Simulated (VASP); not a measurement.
Wanted: the native input for a VASP 6.6.1 run.

| Item | Value |
| --- | --- |
| Task | single point |
| Functional | PBEsol |
| Potentials or basis | VASP PAW PBE potentials, release 64 (Sr_sv, Ir) |
| Cutoff | 400 eV |
| k mesh | 11 × 11 × 11 |
| Occupations | fermi-dirac, width 0.05 eV |
| Spin | no spin polarisation |
| Dipole correction | no |
| k mesh for the DOS | 17 × 17 × 17 |
| Occupations for the DOS | tetrahedron |
| Further INCAR settings | ALGO = Normal; EDIFF = 1e-06 |

SrIr (rocksalt type):

```
Sr Ir
1.0
     0.00000    2.99295    2.99295
     2.99295    0.00000    2.99295
     2.99295    2.99295    0.00000
Sr Ir
1 1
Direct
  0.00000 0.00000 0.00000
  0.50000 0.50000 0.50000
```

These files were run (other wordings do the same):

POSCAR

```
SrIr
1.0
    0.0000000000      2.9929546540      2.9929546540
    2.9929546540      0.0000000000      2.9929546540
    2.9929546540      2.9929546540      0.0000000000
Sr Ir
1 1
Direct
    0.0000000000      0.0000000000      0.0000000000
    0.5000000000      0.5000000000      0.5000000000
```

INCAR.step1

```
ALGO = Normal
EDIFF = 1E-6
ENCUT = 400
GGA = PS
GGA_COMPAT = F
ISIF = 2
ISMEAR = -1
LASPH = T
LCHARG = T
LMAXMIX = 4
LORBIT = 11
LREAL = F
LWAVE = F
NBANDS = 16
NEDOS = 2001
NELM = 120
PREC = Accurate
SIGMA = 0.05
```

KPOINTS.step1

```
k-points
0
Gamma
  11 11 11
```

INCAR.step2

```
ALGO = Normal
EDIFF = 1E-6
ENCUT = 400
GGA = PS
GGA_COMPAT = F
ICHARG = 11
ISIF = 2
ISMEAR = -5
LASPH = T
LCHARG = F
LMAXMIX = 4
LORBIT = 10
LREAL = F
LWAVE = F
NEDOS = 2001
NELM = 120
PREC = Accurate
SIGMA = 0.05
```

KPOINTS.step2

```
k-points
0
Gamma
  17 17 17
```

Potentials or basis: VASP PAW PBE potentials, release 64 (Sr_sv, Ir).

Command:

```console
$ cat potpaw_PBE.64/Sr_sv/POTCAR potpaw_PBE.64/Ir/POTCAR > POTCAR
$ cp INCAR.step1 INCAR
$ cp KPOINTS.step1 KPOINTS
$ mpirun -np 1 vasp_std > vasp.out
$ cp INCAR.step2 INCAR
$ cp KPOINTS.step2 KPOINTS
$ mpirun -np 1 vasp_std > vasp.out
```

It gave:

```yaml
Valence_electrons_inside_the_program's_atomic_spheres: Sr 8.09; Ir 8.05
```

Run time: 58 s on 1 thread of Intel(R) Xeon(R) Processor (Emerald Rapids), on a shared host, peak memory 0.23 GiB.
